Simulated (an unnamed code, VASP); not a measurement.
Two plane-wave programs on SiGe

The input INCAR:

```
PREC = Accurate ; ENCUT = 520
EDIFF = 1E-6 ; ISMEAR = 0
SIGMA = 0.03 ; LREAL = False
LASPH = True ; NELM = 80
ALGO = Normal ; ISIF = 2
LWAVE = False ; LCHARG = False
GGA = PS ; NBANDS = 26
```

File KPOINTS:

```
regular mesh
0
Gamma
  12 12 6
```

The input POSCAR:

```
SiGe
1.0
    4.0018446113      0.0000000000      0.0000000000
   -2.0009223057      3.4656990954      0.0000000000
    0.0000000000      0.0000000000      6.6106243379
Si Ge
2 2
Direct
    0.6666666667      0.3333333333      0.8745463082
    0.3333333333      0.6666666667      0.3745463082
    0.6666666667      0.3333333333      0.4849323488
    0.3333333333      0.6666666667     -0.0150676512
```

Input for the unnamed code:

```yaml
crystal:
  lattice:
    - [4.0018446113, 0.0, 0.0]
    - [-2.0009223057, 3.4656990954, 0.0]
    - [0.0, 0.0, 6.6106243379]
  atoms:
    - { symbol: Si, position: [0.6666666667, 0.3333333333, 0.8745463082] }
    - { symbol: Si, position: [0.3333333333, 0.6666666667, 0.3745463082] }
    - { symbol: Ge, position: [0.6666666667, 0.3333333333, 0.4849323488] }
    - { symbol: Ge, position: [0.3333333333, 0.6666666667, -0.0150676512] }
basis:
  ecutwfc: 420
kpoints:
  mp_grid: { grid: [12, 12, 6] }
hamiltonian:
  xc: pbesol
  pseudopotentials: { kind: paw, paw: { folder: soft_1 } }
scf:
  occupations: { method: gaussian, width: 0.03 }
output:
  forces: true
  stress: true
  eigenvalues: true
```

Alike in both runs: task single point; functional PBEsol; k mesh 12 × 12 × 6; occupations gaussian, width 0.03 eV; no spin polarisation.

|  | VASP | unnamed code |
| --- | --- | --- |
| version | VASP 6.6.1 | unnamed code |
| potentials or method | VASP PAW PBE potentials, release 64 (Si, Ge_d) | scalar-relativistic, plane waves, PAW |
| plane-wave cutoff (eV) | 520 | 420 |
| valence electrons in the cell | 36 | 36 |

The unnamed code gave:

```
gap on the k mesh at the Fermi level (eV)                     : none
pressure (GPa)                                                : -4.9
traceless stress, the component that is largest in VASP (GPa) : -2.24
rms of the force components (eV/Å)                            : 0.508
```

Q: Estimate VASP's values.

A: gap on the k mesh at the Fermi level (eV): none; pressure (GPa): -4.9; traceless stress, the component that is largest in VASP (GPa): -2.23; rms of the force components (eV/Å): 0.507.

VASP's potentials were made for PBE, not for PBEsol, and the unnamed code warns of the same on its side. Atom by atom the forces differ by 0.001 eV/Å (rms over components). A gap of «none» marks a metal or a gap that the smearing closes. The functional is the same, so the differences come from potentials, cutoffs and numerics.

Run times:

- unnamed code: 13 s of wall time on 1 thread of an Intel Xeon Platinum 8259CL (Skylake/Cascade Lake), started by `dft run input.yaml --threads 1 --pin off --max-ram 2048MiB --backend cpu --events-out ev --progress --plain --runs-dir out`.

Each time is that of a single run on a host shared with other jobs, which can slow it. A time includes anything else that the run computed. The unnamed code was a development build.
